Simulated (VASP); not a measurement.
# SrAlO4 (F-43m) in VASP: a series of runs

The runs below take SrAlO4 through relaxation of cell and atoms, with PBE.

Program: VASP 6.6.1. These are calculated values, not measurements. Logs are shortened: lines on timing, memory, paths and dates and some standing lists are left out, and cuts for length are marked.

## (1) The cell of the first run

It takes space group F-43m (No. 216, cubic). The conventional cell has a = 7.188 Å, b = 7.188 Å, c = 7.188 Å, α = 90.00°, β = 90.00°, γ = 90.00°. Sr (site symmetry -43m) has 12 O at 3.04 Å and 4 Al at 3.11 Å within 4.0 Å. Within 2.4 Å of Al (site symmetry -43m) lie 4 O at 1.84 Å. O (site symmetry 3m) has 1 Al at 1.84 Å and 3 O at 2.07 Å within 2.4 Å.

The cell was generated, and may not be a known phase.

## (2) Relaxation of cell and atoms, PBE

INCAR

```
SYSTEM = SrAlO4
PREC = Accurate
ENCUT = 600
EDIFF = 1E-7
ISMEAR = 0
SIGMA = 0.2
LREAL = .False.
LASPH = .True.
NELM = 120
ALGO = Normal
ISIF = 3
LWAVE = .False.
LCHARG = .False.
GGA = PE
IBRION = 2
NSW = 36
EDIFFG = -0.08
GGA_COMPAT = .False.
NELMIN = 4
```

KPOINTS

```
Automatic mesh
0
Gamma
  4 4 4
  0 0 0
```

POSCAR

```
SrAlO4
1.0
    0.0000000000      3.5941816700      3.5941816700
    3.5941816700      0.0000000000      3.5941816700
    3.5941816700      3.5941816700      0.0000000000
Sr Al O
1 1 4
Direct
    0.5000000000      0.5000000000      0.5000000000
    0.2500000000      0.2500000000      0.2500000000
    0.1019754000      0.1019754000      0.1019754000
    0.1019754000      0.1019754000      0.6940738100
    0.1019754000      0.6940738100      0.1019754000
    0.6940738100      0.1019754000      0.1019754000
```

Potentials or basis: VASP PAW PBE potentials, release 64 (Sr_sv, Al, O).

Launch:

```sh
$ cat potpaw_PBE.64/Sr_sv/POTCAR potpaw_PBE.64/Al/POTCAR potpaw_PBE.64/O/POTCAR > POTCAR
$ mpirun -np 1 vasp_std > vasp.out
```

OUTCAR:

```text
SYSTEM = SrAlO4
   PREC = Accurate
   ENCUT = 600
   EDIFF = 1E-7
   ISMEAR = 0
   LREAL = .False.
   LASPH = .True.
   NELM = 120
   ISIF = 3
   GGA = PE
   IBRION = 2
   NSW = 36
   EDIFFG = -0.08
   NELMIN = 4

 ion  position               nearest neighbor table
   1  0.500  0.500  0.500-   5 3.04   6 3.04   4 3.04   3 3.04   3 3.04   3 3.04   5 3.04   5 3.04
                             6 3.04   4 3.04   4 3.04   6 3.04   2 3.11   2 3.11   2 3.11   2 3.11
   2  0.250  0.250  0.250-   3 1.84   4 1.84   5 1.84   6 1.84   1 3.11   1 3.11   1 3.11   1 3.11

   3  0.102  0.102  0.102-   2 1.84   1 3.04   1 3.04   1 3.04
   4  0.102  0.102  0.694-   2 1.84   1 3.04   1 3.04   1 3.04
   5  0.102  0.694  0.102-   2 1.84   1 3.04   1 3.04   1 3.04
   6  0.694  0.102  0.102-   2 1.84   1 3.04   1 3.04   1 3.04

  LATTYP: Found a face centered cubic cell.
 ALAT       =     7.1883633400

  Lattice vectors:

 A1 = (   0.0000000000,   3.5941816700,   3.5941816700)
 A2 = (   3.5941816700,   0.0000000000,   3.5941816700)
 A3 = (   3.5941816700,   3.5941816700,   0.0000000000)

Analysis of symmetry for initial positions (statically):
=====================================================================
 Subroutine PRICEL returns:
 Original cell was already a primitive cell.

 Routine SETGRP: Setting up the symmetry group for a
 face centered cubic supercell.

 Subroutine GETGRP returns: Found 24 space group operations
 (whereof 24 operations were pure point group operations)
 out of a pool of 48 trial point group operations.

The static configuration has the point symmetry T_d .

Analysis of symmetry for dynamics (positions and initial velocities):
=====================================================================
 Subroutine PRICEL returns:
 Original cell was already a primitive cell.

 Routine SETGRP: Setting up the symmetry group for a
 face centered cubic supercell.

 Subroutine GETGRP returns: Found 24 space group operations
 (whereof 24 operations were pure point group operations)
 out of a pool of 48 trial point group operations.

The dynamic configuration has the point symmetry T_d .

 Subroutine INISYM returns: Found 24 space group operations
 (whereof 24 operations are pure point group operations),
 and found     1 'primitive' translations

----------------------------------------------------------------------------------------
[... 72 lines left out ...]
   NGX,Y,Z   is equivalent  to a cutoff of  13.74, 13.74, 13.74 a.u.
   NGXF,Y,Z  is equivalent  to a cutoff of  27.47, 27.47, 27.47 a.u.
 SYSTEM =  SrAlO4
   PREC   = accura    normal or accurate (medium, high low for compatibility)
   ISTART =      0    job   : 0-new  1-cont  2-samecut
   ICHARG =      2    charge: 1-file 2-atom 10-const
   ISPIN  =      1    spin polarized calculation?
   LNONCOLLINEAR =      F non collinear calculations
   LSORBIT =      F    spin-orbit coupling
   LASPH  =      T    aspherical Exc in radial PAW
   ENCUT  =  600.0 eV  44.10 Ry    6.64 a.u.  10.15 10.15 10.15*2*pi/ulx,y,z
   NELM   =    120;   NELMIN=  4; NELMDL= -5     # of ELM steps
   EDIFF  = 0.1E-06   stopping-criterion for ELM
   LREAL  =      F    real-space projection
   EDIFFG = -.8E-01   stopping-criterion for IOM
   NSW    =     36    number of steps for IOM
   IBRION =      2    ionic relax: 0-MD 1-quasi-New 2-CG
   NFREE  =      1    steps in history (QN), initial steepest desc. (CG)
   ISIF   =      3    stress and relaxation
   ISYM   =      2    0-nonsym 1-usesym 2-fastsym
   POTIM  = 0.5000    time-step for ionic-motion
   TEBEG  =    0.0;   TEEND  =   0.0 temperature during run
   PSTRESS=    0.0 pullay stress
   NELECT =      37.0000    total number of electrons
   NUPDOWN=      -1.0000    fix difference up-down
   EMIN   =  10.00;   EMAX   =-10.00  energy-range for DOS
   EFERMI =   0.00;   METHOD = LEGACY
   ISMEAR =     0;   SIGMA  =   0.20  broadening in eV -4-tet -1-fermi 0-gaus
   EFERMI_NEDOS =   21; number of points for ismear=-14 and -15
   IALGO  =     38    algorithm
   IMIX   =      4    mixing-type and parameters
     AMIX     =   0.40;   BMIX     =  1.00
     AMIX_MAG =   1.60;   BMIX_MAG =  1.00
  volume/ion in A,a.u.               =      15.48       104.44
  Fermi-wavevector in a.u.,A,eV,Ry     =   1.204662  2.276482 19.744934  1.451212
  Thomas-Fermi vector in A             =   2.340381
   LORBIT       =      0    0 simple, 1 ext, 2 COOP (PROOUT), +10 PAW based schemes
   GGA     = PE    functional components
   LHFCALC =     F    Hartree Fock is set to
   AEXX    =    0.0000 exact exchange contribution
   IVDW    =     0    specifies the selected vdW correction
   LEPSILON=     F    determine dielectric tensor
   LRPA    =     F    only Hartree local field effects (RPA)
 conjugate gradient relaxation of ions
 non-spin polarized calculation
 Gauss-broadening in eV      SIGMA  =   0.20
  energy-cutoff  :      600.00
  volume of cell :       92.86
 maximum number of plane-waves:      3138
 NGX is ok and might be reduce to    42
   NGX = 21   NGY = 21   NGZ = 21

--------------------------------------- Ionic step        1  -------------------------------------------

 number of electron      37.0000003 magnetization

 Free energy of the ion-electron system (eV)
  ---------------------------------------------------
  ext. energy  EPLUGINS =         0.00000000
  ---------------------------------------------------
  free energy    TOTEN  =       -29.92861757 eV

  energy without entropy =      -29.86697886  energy(sigma->0) =      -29.89779821

------------------------ aborting loop because EDIFF is reached ----------------------------------------

  FORCE on cell =-STRESS in cart. coord.  units (eV):
  Direction    XX          YY          ZZ          XY          YZ          ZX
  --------------------------------------------------------------------------------------
  -------------------------------------------------------------------------------------
  Total        0.6172492      0.6172492      0.6172492      0.0000000      0.0000000     -0.0000000
  in kB       10.6497901     10.6497901     10.6497901      0.0000000      0.0000000     -0.0000000
  external PRESSURE =      10.6497901 kB  Pullay stress =       0.0000000 kB
[... 227 lines left out ...]
--------------------------------------- Ionic step        7  -------------------------------------------

 number of electron      36.9999995 magnetization

 Free energy of the ion-electron system (eV)
  ---------------------------------------------------
  ext. energy  EPLUGINS =         0.00000000
  ---------------------------------------------------
  free energy    TOTEN  =       -31.36796064 eV

  energy without entropy =      -31.24459791  energy(sigma->0) =      -31.30627927

 E-fermi :   0.1175     XC(G=0):  -8.4989

 val. band max:        0.0313205462   @ k =   0.2500   0.2500   0.0000
 cond. band min:       0.2280431097   @ k =   0.0000   0.0000   0.0000
 fundamental gap:      0.1967225635
 Fermi energy:         0.1175357512

 k-point     1 :       0.0000    0.0000    0.0000
  band No.  band energies     occupation
      1     -34.2640      2.00000
      2     -17.2151      2.00000
      3     -16.2053      2.00000
      4     -16.2053      2.00000
      5     -16.2053      2.00000
      6     -15.7512      2.00000
[... 222 lines left out ...]
  FREE ENERGIE OF THE ION-ELECTRON SYSTEM (eV)
  ---------------------------------------------------
  free  energy   TOTEN  =       -31.3679606394 eV

  energy  without entropy=      -31.2445979054  energy(sigma->0) =      -31.30627927

 reached required accuracy - stopping structural energy minimisation
```

Wall time 6.3 min (1 thread of Intel Xeon 8481C, shared host); peak memory 0.27 GiB.

Results:

```
Free energy                           : -31.3680 eV
Relaxed volume                        : 17.24 Å³/atom
Relaxed cell                          : a = 5.269 Å, b = 5.269 Å, c = 5.269 Å, α = 60.00°, β = 60.00°, γ = 60.00°
Space group after relaxing (to 0.1 Å) : F-43m (No. 216)
Energy gained by relaxing             : 239.9 meV/atom
Ionic steps                           : 7
Pressure after relaxing               : 0.2 GPa
Largest force after relaxing          : 0.017 eV/Å
Band gap on the k mesh                : zero (an odd number of electrons rules out a gap without spin polarisation)
```

Forces in eV/Å, atoms in the order of the input:
```
Sr   0.000  0.000  0.000
Al   0.000  0.000  0.000
O   -0.010 -0.010 -0.010
O    0.010  0.010 -0.010
O    0.010 -0.010  0.010
O   -0.010  0.010  0.010
```

Step by step:
| step | energy change (eV) | largest force (eV/Å) | pressure (GPa) | volume (Å³) |
| --- | --- | --- | --- | --- |
| 1 | 0.0000 | 4.4754 | 1.06 | 92.86 |
| 2 | -0.8826 | 2.9479 | 12.49 | 94.25 |
| 3 | -1.2889 | 0.0211 | 5.47 | 93.76 |
| 4 | -1.4161 | 0.4165 | 0.30 | 100.74 |
| 5 | -1.4188 | 0.4934 | -0.47 | 102.03 |
| 6 | -1.4390 | 0.0857 | 0.27 | 103.63 |
| 7 | -1.4393 | 0.0165 | 0.17 | 103.44 |

Final structure:
```
Sr Al O
1.0
     0.00000    3.72578    3.72578
     3.72578    0.00000    3.72578
     3.72578    3.72578    0.00000
Sr Al O
1 1 4
Cartesian
  3.7258 3.7258 3.7258
  1.8629 1.8629 1.8629
  0.8646 0.8646 0.8646
  2.8611 2.8611 0.8646
  2.8611 0.8646 2.8611
  0.8646 2.8611 2.8611
```

Levels at points of the mesh, in eV from the Fermi level:
| k point | band 15 | band 16 | band 17 | band 18 | band 19 | band 20 | band 21 | band 22 |
| --- | --- | --- | --- | --- | --- | --- | --- | --- |
| (0.00, 0.00, 0.00) | 0.11 | 0.11 | 0.11 | 0.30 | 0.30 | 0.30 | 3.81 | 6.04 |
| (0.50, 0.00, 0.00) | -1.40 | -1.08 | -1.08 | 0.14 | 0.14 | 0.31 | 5.22 | 6.31 |
| (0.50, 0.50, 0.00) | -1.38 | -1.38 | -1.06 | -0.87 | 0.21 | 0.21 | 5.67 | 5.93 |

Caveat: the k points lie up to 0.37 Å⁻¹ apart in the final cell, too coarse for converged energies and pressures of a metal; an odd number of electrons without spin polarisation forces a metal; a magnetic or distorted state may lie lower.

## (3) Relaxation of cell and atoms, PBE

This run uses another cell than the first one, of 12.80 Å³/atom.

INCAR

```
SYSTEM = SrAlO4
  PREC = Accurate
  ENCUT = 600
  EDIFF = 1E-7
  ISMEAR = 0
  SIGMA = 0.2
  LREAL = .False.
  LASPH = .True.
  NELM = 120
  ALGO = Normal
  ISIF = 3
  LWAVE = .False.
  LCHARG = .False.
  GGA = PE
  IBRION = 2
  NSW = 36
  EDIFFG = -0.08
  GGA_COMPAT = .False.
  NELMIN = 4
```

KPOINTS is that of step 2.

POSCAR

```
SrAlO4
1.0
    0.0000000000      3.3737989600      3.3737989600
    3.3737989600      0.0000000000      3.3737989600
    3.3737989600      3.3737989600      0.0000000000
Sr Al O
1 1 4
Direct
    0.7500000000      0.7500000000      0.7500000000
    0.0000000000      0.0000000000      0.0000000000
    0.3738996800      0.3738996800      0.8783009600
    0.8783009600      0.3738996800      0.3738996800
    0.3738996800      0.3738996800      0.3738996800
    0.3738996800      0.8783009600      0.3738996800
```

Potentials or basis: VASP PAW PBE potentials, release 64 (Sr_sv, Al, O).

Launch:

```sh
$ cat potpaw_PBE.64/Sr_sv/POTCAR potpaw_PBE.64/Al/POTCAR potpaw_PBE.64/O/POTCAR > POTCAR
$ mpirun -np 1 vasp_std > vasp.out
```

It took 2.5 min on 1 thread of Intel Xeon (Emerald Rapids), shared host; peak memory 0.24 GiB.

The run converged. Its results:

| Item | Value |
| --- | --- |
| Free energy | -24.3630 eV |
| Relaxed volume | 12.07 Å³/atom |
| Relaxed cell | a = 4.678 Å, b = 4.678 Å, c = 4.678 Å, α = 60.00°, β = 60.00°, γ = 60.00° |
| Space group after relaxing (to 0.1 Å) | F-43m (No. 216) |
| Energy gained by relaxing | 14.2 meV/atom |
| Ionic steps | 4 |
| Pressure after relaxing | 0.3 GPa |
| Largest force after relaxing | 0.055 eV/Å |
| Band gap on the k mesh | zero (an odd number of electrons rules out a gap without spin polarisation) |

Forces on the atoms (eV/Å):
```
Sr   0.000  0.000  0.000
Al   0.000  0.000  0.000
O    0.032  0.032 -0.032
O   -0.032  0.032  0.032
O   -0.032 -0.032 -0.032
O    0.032 -0.032  0.032
```

The path:
```csv
step,energy change (eV),largest force (eV/Å),pressure (GPa),volume (Å³)
1,0.0000,0.3473,-4.22,76.80
2,-0.0771,0.2147,-0.62,73.12
3,-0.0808,0.1650,0.49,72.18
4,-0.0854,0.0551,0.25,72.39
```

Final structure:
```xyz
6
Lattice="0.0000 3.3079 3.3079 3.3079 0.0000 3.3079 3.3079 3.3079 0.0000" Properties=species:S:1:pos:R:3 pbc="T T T"
Sr    4.9619    4.9619    4.9619
Al    0.0000    0.0000    0.0000
O     4.1595    4.1595    2.4563
O     2.4563    4.1595    4.1595
O     2.4563    2.4563    2.4563
O     4.1595    2.4563    4.1595
```

Levels at points of the mesh, in eV from the Fermi level:
| k point | band 14 | band 15 | band 16 | band 17 | band 18 | band 19 | band 20 | band 21 | band 22 |
| --- | --- | --- | --- | --- | --- | --- | --- | --- | --- |
| (0.00, 0.00, 0.00) | -3.70 | -2.60 | -0.01 | -0.01 | -0.01 | 0.72 | 0.72 | 0.72 | 3.49 |
| (0.50, 0.00, 0.00) | -2.47 | -1.94 | -1.94 | -1.68 | -0.30 | 0.01 | 0.66 | 0.66 | 3.77 |
| (0.50, 0.50, 0.00) | -2.47 | -2.25 | -1.73 | -1.67 | -1.67 | 0.56 | 0.56 | 0.60 | 3.69 |

Caveat: the k points lie up to 0.41 Å⁻¹ apart in the final cell, too coarse for converged energies and pressures of a metal; an odd number of electrons without spin polarisation forces a metal; a magnetic or distorted state may lie lower; the relaxation stopped at a loose force limit of 0.08 eV/Å, so its end isn't a converged minimum.

(Part 1 of 2 ends here.)

The gap in the log of VASP goes by the Fermi energy; the results here count the filled bands.